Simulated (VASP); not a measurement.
# TaSe2 in VASP: a series of runs

TaSe2 is run at these levels: PBE+D3(BJ); tasks: single point.

Everything below comes from runs of VASP 6.6.1. Logs are shortened: lines on timing, memory, paths and dates and some standing lists are left out, and cuts for length are marked.

## (1) The cell of the first run

The cell holds a slab with vacuum, 3 atoms: a = 3.464 Å, b = 3.464 Å, c = 32.000 Å, α = 90.00°, β = 90.00°, γ = 120.00°.

## (2) Single point, PBE+D3(BJ)

Input file INCAR:

```
SYSTEM = TaSe2
ALGO = Normal ; DIPOL = 0.5 0.5 0.500
EDIFF = 1E-6 ; ENCUT = 400
GGA = PE ; GGA_COMPAT = .FALSE.
IDIPOL = 3 ; ISIF = 2
ISMEAR = 0 ; IVDW = 12
LASPH = .TRUE. ; LCHARG = .FALSE.
LDIPOL = .TRUE. ; LREAL = .FALSE.
LWAVE = .FALSE. ; NBANDS = 18
NELM = 120 ; NELMDL = -8
PREC = Accurate ; SIGMA = 0.1
```

Input file KPOINTS:

```
k-points
0
G
  15 15 1
  0 0 0
```

Input file POSCAR:

```
TaSe2
1.0
    3.4636727483      0.0000000000      0.0000000000
   -1.7318363742      2.9996285904      0.0000000000
    0.0000000000      0.0000000000     32.0000000000
Ta Se
1 2
Direct
    0.0000000000      0.0000000000      0.5000000000
    0.3333333333      0.6666666667      0.5519392035
    0.6666666667      0.3333333333      0.4480607965
```

Potentials or basis: VASP PAW PBE potentials, release 64 (Ta_pv, Se).

Launch:

```console
$ cat potpaw_PBE.64/Ta_pv/POTCAR potpaw_PBE.64/Se/POTCAR > POTCAR
$ mpirun -np 1 vasp_std > vasp.out
```

OUTCAR:

```text
SYSTEM = TaSe2
   EDIFF = 1E-6
   ENCUT = 400
   GGA = PE
   ISIF = 2
   ISMEAR = 0
   IVDW = 12
   LASPH = .TRUE.
   LREAL = .FALSE.
   NELM = 120
   NELMDL = -8
   PREC = Accurate
 IVDW          = 12

 ion  position               nearest neighbor table
   1  0.000  0.000  0.500-   2 2.60   3 2.60   3 2.60   2 2.60   3 2.60   2 2.60
   2  0.333  0.667  0.552-   1 2.60   1 2.60   1 2.60
   3  0.667  0.333  0.448-   1 2.60   1 2.60   1 2.60

  LATTYP: Found a hexagonal cell.
 ALAT       =     3.4636727483
 C/A-ratio  =     9.2387480935

  Lattice vectors:

 A1 = (   3.4636727483,   0.0000000000,   0.0000000000)
 A2 = (  -1.7318363742,   2.9996285904,   0.0000000000)
 A3 = (   0.0000000000,   0.0000000000,  32.0000000000)

Analysis of symmetry for initial positions (statically):
=====================================================================
 Subroutine PRICEL returns:
 Original cell was already a primitive cell.

 Routine SETGRP: Setting up the symmetry group for a
 hexagonal supercell.

 Subroutine GETGRP returns: Found 12 space group operations
 (whereof 12 operations were pure point group operations)
 out of a pool of 24 trial point group operations.

The static configuration has the point symmetry D_3d.

Analysis of symmetry for dynamics (positions and initial velocities):
=====================================================================
 Subroutine PRICEL returns:
 Original cell was already a primitive cell.

 Routine SETGRP: Setting up the symmetry group for a
 hexagonal supercell.

 Subroutine GETGRP returns: Found 12 space group operations
 (whereof 12 operations were pure point group operations)
 out of a pool of 24 trial point group operations.

The dynamic configuration has the point symmetry D_3d.

 Subroutine INISYM returns: Found 12 space group operations
 (whereof 12 operations are pure point group operations),
 and found     1 'primitive' translations

----------------------------------------------------------------------------------------

                                     Primitive cell

  volume of cell :     332.4714

  direct lattice vectors                    reciprocal lattice vectors
     3.463672748  0.000000000  0.000000000     0.288710878  0.166687303  0.000000000
    -1.731836374  2.999628590  0.000000000     0.000000000  0.333374606  0.000000000
     0.000000000  0.000000000 32.000000000     0.000000000  0.000000000  0.031250000

  length of vectors
     3.463672748  3.463672748 32.000000000     0.333374606  0.333374606  0.031250000

  position of ions in fractional coordinates (direct lattice)
     0.000000000  0.000000000  0.500000000
     0.333333333  0.666666667  0.551939203
     0.666666667  0.333333333  0.448060797

  ion indices of the primitive-cell ions
   primitive index   ion index
                 1           1
                 2           2
                 3           3

----------------------------------------------------------------------------------------

 KPOINTS: k-points

Automatic generation of k-mesh.
 Grid dimensions read from file:
 generate k-points for:   15   15    1

 Generating k-lattice:

  Cartesian coordinates                     Fractional coordinates (reciprocal lattice)
     0.019247392  0.011112487  0.000000000     0.066666667  0.000000000  0.000000000
     0.000000000  0.022224974  0.000000000     0.000000000  0.066666667  0.000000000
     0.000000000  0.000000000  0.031250000     0.000000000  0.000000000  1.000000000

  Length of vectors
     0.022224974  0.022224974  0.031250000

  Shift w.r.t. Gamma in fractional coordinates (k-lattice)
     0.000000000  0.000000000  0.000000000

 Subroutine IBZKPT returns following result:
 ===========================================

 Found     27 irreducible k-points:

 Following reciprocal coordinates:
            Coordinates               Weight
  0.000000  0.000000  0.000000      1.000000
  0.066667  0.000000  0.000000      6.000000
  0.133333  0.000000  0.000000      6.000000
  0.200000 -0.000000  0.000000      6.000000
  0.266667  0.000000  0.000000      6.000000
  0.333333  0.000000  0.000000      6.000000
[... 16 lines left out ...]
  0.333333  0.200000  0.000000     12.000000
  0.400000  0.200000  0.000000      6.000000
 [... further k-points ...]
   k-points           NKPTS =     27   k-points in BZ     NKDIM =     27   number of bands    NBANDS=     18
   number of dos      NEDOS =    301   number of ions     NIONS =      3
   total plane-waves  NPLWV = 120960
   dimension x,y,z NGX =    24 NGY =   24 NGZ =  210
   dimension x,y,z NGXF=    48 NGYF=   48 NGZF=  420
   ions per type =               1   2
   NGX,Y,Z   is equivalent  to a cutoff of  11.52, 11.52, 10.91 a.u.
   NGXF,Y,Z  is equivalent  to a cutoff of  23.04, 23.04, 21.82 a.u.
 SYSTEM =  TaSe2
   PREC   = accura    normal or accurate (medium, high low for compatibility)
   ISTART =      0    job   : 0-new  1-cont  2-samecut
   ICHARG =      2    charge: 1-file 2-atom 10-const
   ISPIN  =      1    spin polarized calculation?
   LNONCOLLINEAR =      F non collinear calculations
   LSORBIT =      F    spin-orbit coupling
   LASPH  =      T    aspherical Exc in radial PAW
   ENCUT  =  400.0 eV  29.40 Ry    5.42 a.u.   5.65  5.65 52.18*2*pi/ulx,y,z
   NELM   =    120;   NELMIN=  2; NELMDL= -8     # of ELM steps
   EDIFF  = 0.1E-05   stopping-criterion for ELM
   LREAL  =      F    real-space projection
   EDIFFG = 0.1E-04   stopping-criterion for IOM
   NSW    =      0    number of steps for IOM
   IBRION =     -1    ionic relax: 0-MD 1-quasi-New 2-CG
   NFREE  =      0    steps in history (QN), initial steepest desc. (CG)
   ISIF   =      2    stress and relaxation
   ISYM   =      2    0-nonsym 1-usesym 2-fastsym
   POTIM  = 0.5000    time-step for ionic-motion
   TEBEG  =    0.0;   TEEND  =   0.0 temperature during run
   PSTRESS=    0.0 pullay stress
   NELECT =      23.0000    total number of electrons
   NUPDOWN=      -1.0000    fix difference up-down
   EMIN   =  10.00;   EMAX   =-10.00  energy-range for DOS
   EFERMI =   0.00;   METHOD = LEGACY
   ISMEAR =     0;   SIGMA  =   0.10  broadening in eV -4-tet -1-fermi 0-gaus
   EFERMI_NEDOS =   21; number of points for ismear=-14 and -15
   IALGO  =     38    algorithm
   IMIX   =      4    mixing-type and parameters
     AMIX     =   0.40;   BMIX     =  1.00
     AMIX_MAG =   1.60;   BMIX_MAG =  1.00
  volume/ion in A,a.u.               =     110.82       747.88
  Fermi-wavevector in a.u.,A,eV,Ry     =   0.672047  1.269984  6.145024  0.451647
  Thomas-Fermi vector in A             =   1.748049
   LORBIT       =      0    0 simple, 1 ext, 2 COOP (PROOUT), +10 PAW based schemes
   GGA     = PE    functional components
   LHFCALC =     F    Hartree Fock is set to
   AEXX    =    0.0000 exact exchange contribution
   IVDW    =    12    specifies the selected vdW correction
   LEPSILON=     F    determine dielectric tensor
   LRPA    =     F    only Hartree local field effects (RPA)
 non-spin polarized calculation
 Gauss-broadening in eV      SIGMA  =   0.10
  energy-cutoff  :      400.00
  volume of cell :      332.47
 maximum number of plane-waves:      6091
 NGX is ok and might be reduce to    24
   NGX = 11   NGY = 11   NGZ =105

 dipolmoment           0.000000      0.000000      0.000000 electrons x Angstroem

 number of electron      22.9999995 magnetization

 dipolmoment           0.000000      0.000000     -0.000000 electrons x Angstroem

 Free energy of the ion-electron system (eV)
  ---------------------------------------------------
  ext. energy  EPLUGINS =         0.00000000
  ---------------------------------------------------
  free energy    TOTEN  =       -21.17711423 eV

  energy without entropy =      -21.16526841  energy(sigma->0) =      -21.17119132

 E-fermi :  -2.7916     XC(G=0):  -2.4026

 val. band max:       -2.8118422079   @ k =   0.0000   0.0000   0.0000
 cond. band min:      -2.7553896316   @ k =   0.1333   0.0667   0.0000
 fundamental gap:      0.0564525762
 Fermi energy:        -2.7915813554

 k-point     1 :       0.0000    0.0000    0.0000
  band No.  band energies     occupation
      1     -38.0633      2.00000
      2     -38.0633      2.00000
      3     -38.0401      2.00000
      4     -17.4218      2.00000
      5     -16.3065      2.00000
      6      -8.8283      2.00000
[... 10 lines left out ...]
     17       1.1873      0.00000
     18       1.4869      0.00000

 k-point     2 :       0.0667    0.0000    0.0000
  band No.  band energies     occupation
      1     -38.0719      2.00000
      2     -38.0652      2.00000
      3     -38.0384      2.00000
      4     -17.3626      2.00000
      5     -16.2882      2.00000
      6      -8.7503      2.00000
[... 10 lines left out ...]
     17       1.2205      0.00000
     18       1.5988      0.00000

 k-point     3 :       0.1333    0.0000    0.0000
  band No.  band energies     occupation
      1     -38.0962      2.00000
      2     -38.0709      2.00000
      3     -38.0335      2.00000
      4     -17.1907      2.00000
      5     -16.2354      2.00000
      6      -8.5251      2.00000
[... 10 lines left out ...]
     17       1.6076      0.00000
     18       1.8627      0.00000

 k-point     4 :       0.2000   -0.0000    0.0000
  band No.  band energies     occupation
      1     -38.1317      2.00000
      2     -38.0792      2.00000
      3     -38.0263      2.00000
      4     -16.9241      2.00000
      5     -16.1530      2.00000
      6      -8.1909      2.00000
[... 375 lines left out ...]
      4     -15.9101      2.00000
      5     -15.7975      2.00000
      6      -8.2081      2.00000
[... 10 lines left out ...]
     17       3.1646      0.00000
     18       3.6915      0.00000

 k-point    23 :       0.3333    0.2000    0.0000
  band No.  band energies     occupation
      1     -38.2314      2.00000
      2     -38.1472      2.00000
      3     -37.9984      2.00000
      4     -15.8163      2.00000
      5     -15.6182      2.00000
      6      -8.5433      2.00000
[... 10 lines left out ...]
     17       2.9810      0.00000
     18       3.5621      0.00000

 k-point    24 :       0.4000    0.2000    0.0000
  band No.  band energies     occupation
      1     -38.2352      2.00000
      2     -38.1518      2.00000
      3     -37.9970      2.00000
      4     -15.7922      2.00000
      5     -15.5408      2.00000
      6      -8.6684      2.00000
[... 10 lines left out ...]
     17       3.0728      0.00000
     18       3.3846      0.00000

 [... further k-points ...]

------------------------ aborting loop because EDIFF is reached ----------------------------------------

 vacuum level on the upper side and lower side of the slab       (xc-potential included)        -0.006        -0.006

 Edisp (eV)   -0.93599

 E8    (eV) :    -0.4508

  FORCE on cell =-STRESS in cart. coord.  units (eV):
  Direction    XX          YY          ZZ          XY          YZ          ZX
  --------------------------------------------------------------------------------------
  -------------------------------------------------------------------------------------
  Total      -0.09290    -0.09290     0.06003     0.00000    -0.00000     0.00000
  in kB      -0.44769    -0.44769     0.28931     0.00000    -0.00000     0.00000
  external pressure =       -0.20 kB  Pullay stress =        0.00 kB

 VOLUME and BASIS-vectors are now :
 -----------------------------------------------------------------------------
  energy-cutoff  :      400.00
  volume of cell :      332.47
      direct lattice vectors                 reciprocal lattice vectors
     3.463672748  0.000000000  0.000000000     0.288710878  0.166687303  0.000000000
    -1.731836374  2.999628590  0.000000000     0.000000000  0.333374606  0.000000000
     0.000000000  0.000000000 32.000000000     0.000000000  0.000000000  0.031250000

 POSITION                                       TOTAL-FORCE (eV/Angst)
 -----------------------------------------------------------------------------------
      0.00000      0.00000     16.00000         0.000000      0.000000      0.000000
     -0.00000      1.99975     17.66205        -0.000000     -0.000000      0.024950
      1.73184      0.99988     14.33795         0.000000      0.000000     -0.024950
 -----------------------------------------------------------------------------------
    total drift:                               -0.000000     -0.000000     -0.000000

  FREE ENERGIE OF THE ION-ELECTRON SYSTEM (eV)
  ---------------------------------------------------
  free  energy   TOTEN  =       -22.1131052557 eV

  energy  without entropy=      -22.1012594297  energy(sigma->0) =      -22.10718234

 vacuum level on the upper side and lower side of the slab         1.850         1.850
```

Run time: 2.9 min. Hardware: 1 thread of Intel Xeon 8481C, shared host; peak memory 0.38 GiB.

What came out:

```
Free energy                : -22.1131 eV
Largest force              : 0.025 eV/Å
Band gap on the k mesh     : zero (an odd number of electrons rules out a gap without spin polarisation)
Dispersion energy per atom : -0.312 eV
```

Forces in eV/Å, atoms in the order of the input:
```
Ta   0.000  0.000  0.000
Se   0.000  0.000  0.025
Se   0.000  0.000 -0.025
```

Caveat: spin-orbit coupling is left out, which moves the levels of the heavy elements; an odd number of electrons without spin polarisation forces a metal; a magnetic or distorted state may lie lower.

[end of part 1 of 2]

The gap in the log of VASP goes by the Fermi energy; the results here count the filled bands.